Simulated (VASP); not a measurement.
A run of VASP 6.6.1 is set up as follows.

INCAR

```
PREC = Accurate
ENCUT = 500
EDIFF = 1E-6
ISMEAR = -1
SIGMA = 0.15
LREAL = F
LASPH = T
NELM = 120
ALGO = Normal
ISIF = 2
LWAVE = F
LCHARG = F
GGA = CA
NBANDS = 17
GGA_COMPAT = F
```

The input KPOINTS:

```
regular mesh
0
Gamma
  12 12 12
```

POSCAR

```
BiAs
1.0
    3.5873000000      0.0000000000      0.0000000000
    0.0000000000      3.5873000000      0.0000000000
    0.0000000000      0.0000000000      3.5873000000
Bi As
1 1
Direct
    0.0000000000      0.0000000000      0.0000000000
    0.5000000000      0.5000000000      0.5000000000
```

Potentials or basis: VASP PAW LDA potentials, release 64 (Bi_d, As).

Run with:

```bash
$ cat potpaw_LDA.64/Bi_d/POTCAR potpaw_LDA.64/As/POTCAR > POTCAR
$ mpirun -np 1 vasp_std > vasp.out
```

Predict the pressure.

1.5 GPa.

What does it give for the band gap on the k mesh?

Zero (bands 10 and 11 overlap by 3.69 eV).

Caveat: spin-orbit coupling is left out, which moves the levels of the heavy elements.

Run time: the LDA single point behind this (2 atoms in its input) took 35 s of wall time on one MPI rank of Intel Xeon 8481C. The host was shared with other jobs, which can slow a run.
